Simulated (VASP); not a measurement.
Here is a VASP 6.6.1 calculation.

File INCAR:

```
ALGO = Normal
EDIFF = 1E-8
ENCUT = 750
GGA = PS
GGA_COMPAT = False
IBRION = 6
ISIF = 3
ISMEAR = 0
LASPH = True
LCHARG = True
LREAL = False
LWAVE = False
NBANDS = 12
NELM = 120
NFREE = 2
NSW = 1
POTIM = 0.015
PREC = Accurate
SIGMA = 0.01
```

The input KPOINTS:

```
k-points
0
Gamma
  8 8 8
```

Contents of POSCAR:

```
LiBr
1.0
    0.0000000000      2.6089206617      2.6089206617
    2.6089206617      0.0000000000      2.6089206617
    2.6089206617      2.6089206617      0.0000000000
Li Br
1 1
Direct
    0.0000000000      0.0000000000      0.0000000000
    0.5000000000      0.5000000000      0.5000000000
```

Potentials or basis: VASP PAW PBE potentials, release 64 (Li_sv, Br).

Command:

```console
$ cat potpaw_PBE.64/Li_sv/POTCAR potpaw_PBE.64/Br/POTCAR > POTCAR
$ mpirun -np 1 vasp_std > vasp.out
```

Problem. Estimate the elastic constants C11, C12, C44.

Solution. 89, 24, 25 GPa.

Problem. What does it give for the Voigt bulk modulus?

Solution. 46 GPa.

Problem. What does it give for the highest phonon frequency at Γ, LO-TO splitting left out?

Solution. 245 cm⁻¹.

Clamped-ion elastic tensor (GPa):
```
89 24 24  0  0  0
24 89 24  0  0  0
24 24 89  0  0  0
 0  0  0 25  0  0
 0  0  0  0 25  0
 0  0  0  0  0 25
```

Note on the elastic constants: the cell is under a pressure of 4.0 GPa, the mean of the first three numbers on OUTCAR's first "in kB" line. VASP's IBRION = 6 tables leave the pressure out of the nine constants of the upper-left block (C11, C12, …, C33). This is a convention, and it matters only for a stressed cell: the moduli and the test of stability need the slopes of stress against strain, which include it. So 4.0 GPa was added to those nine, and the others, such as C44, are unchanged. That makes C11 89 GPa in place of 85, and the Voigt bulk modulus 46 GPa in place of 42.

Caveat: the cell is under stress, which shifts elastic constants; the PAW data sets were made with another functional, which shifts forces and pressure a little.

The PBEsol elastic-constant run behind this (2 atoms in its input) needed 7.4 min of wall time on one MPI rank of Intel Xeon Platinum 8488C (Sapphire Rapids). The host was shared with other jobs.
